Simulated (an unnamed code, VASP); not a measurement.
## CdF2: VASP beside the unnamed code

The input POSCAR:

```
CdF2
1.0
    0.0000000000      2.6941776783      2.6672359015
    2.6941776783      0.0000000000      2.6672359015
    2.6941776783      2.6941776783      0.0000000000
Cd F
1 2
Direct
    0.0000000000      0.0000000000      0.0000000000
    0.2500000000      0.2500000000      0.2500000000
    0.7500000000      0.7500000000      0.7500000000
```

INCAR.step1

```
PREC = Accurate
ENCUT = 520
ISMEAR = 0
SIGMA = 0.01
LREAL = False
LASPH = True
NELM = 60
NBANDS = 20
GGA = PE
ALGO = Normal
EDIFF = 1E-4
LWAVE = True
LCHARG = False
```

The input INCAR.step2:

```
PREC = Accurate
ENCUT = 520
EDIFF = 1E-6
ISMEAR = 0
SIGMA = 0.01
LREAL = False
LASPH = True
NELM = 60
ALGO = Normal
ISIF = 2
LWAVE = False
LCHARG = False
METAGGA = R2SCAN
LMIXTAU = True
NBANDS = 20
ISTART = 1
```

Contents of KPOINTS:

```
Automatic mesh
0
Gamma
  8 8 8
```

Input for the unnamed code:

```yaml
crystal:
  lattice:
    - [0.0, 2.6941776783, 2.6672359015]
    - [2.6941776783, 0.0, 2.6672359015]
    - [2.6941776783, 2.6941776783, 0.0]
  atoms:
    - { symbol: Cd, position: [0.0, 0.0, 0.0] }
    - { symbol: F, position: [0.25, 0.25, 0.25] }
    - { symbol: F, position: [0.75, 0.75, 0.75] }
kpoints:
  mp_grid: { grid: [8, 8, 8] }
  band_path:
    path:
      - [0.0, 0.0, 0.0]
      - [0.5, 0.0, 0.5]
      - [0.625, 0.25, 0.625]
      - [0.375, 0.375, 0.75]
      - [0.5, 0.5, 0.5]
      - [0.5, 0.25, 0.75]
      - [0.239583, -0.5, -0.260417]
    npoints: 1
hamiltonian:
  xc: r2scan
scf:
  occupations: { method: fixed }
  n_extra_bands: 4
output:
  forces: true
  stress: true
  eigenvalues: true
```

Change from the starting cell: uniaxial_z strain -1.0%.

Alike in both runs: task single point; functional r2SCAN; k mesh 8 × 8 × 8; no spin polarisation.

|  | VASP | unnamed code |
| --- | --- | --- |
| version | VASP 6.6.1 | unnamed code |
| potentials or method | VASP PAW PBE potentials, release 64 (Cd, F) | plane waves, PAW |
| plane-wave cutoff (eV) | 520 | 500 |
| occupations | gaussian, width 0.01 eV | fixed |
| valence electrons in the cell | 26 | 34 |

|  | VASP | unnamed code | unnamed code less VASP |
| --- | --- | --- | --- |
| gap on the k mesh at the Fermi level (eV) | 3.78 | 3.82 | +0.044 |
| pressure (GPa) | 2.2 | 1.2 | -1.05 |
| traceless stress, the component that is largest in VASP (GPa) | 0.78 | 0.79 | +0.011 |

VASP's potentials were made for PBE, not for r2SCAN. VASP's potentials hold 26 valence electrons a cell and the unnamed code's 34, so a difference there can come from the potentials and not from the codes.

Time and hardware:

|  | VASP | unnamed code |
| --- | --- | --- |
| wall time | not given | 4.1 s |
| run on | 1 core | 2 threads |
| processor | AMD EPYC 9R45 (Zen 5) | Arm Neoverse V1 |
| launch command | `mpirun -np 1 vasp_std > vasp.out` | `dft run input.yaml --threads 2 --pin off --max-ram 2211MiB --backend cpu --events-out ev --progress --plain --runs-dir out` |

Each time is that of a single run on a shared host, so it is rough. A time includes anything else that the run computed. The unnamed code was a development build.
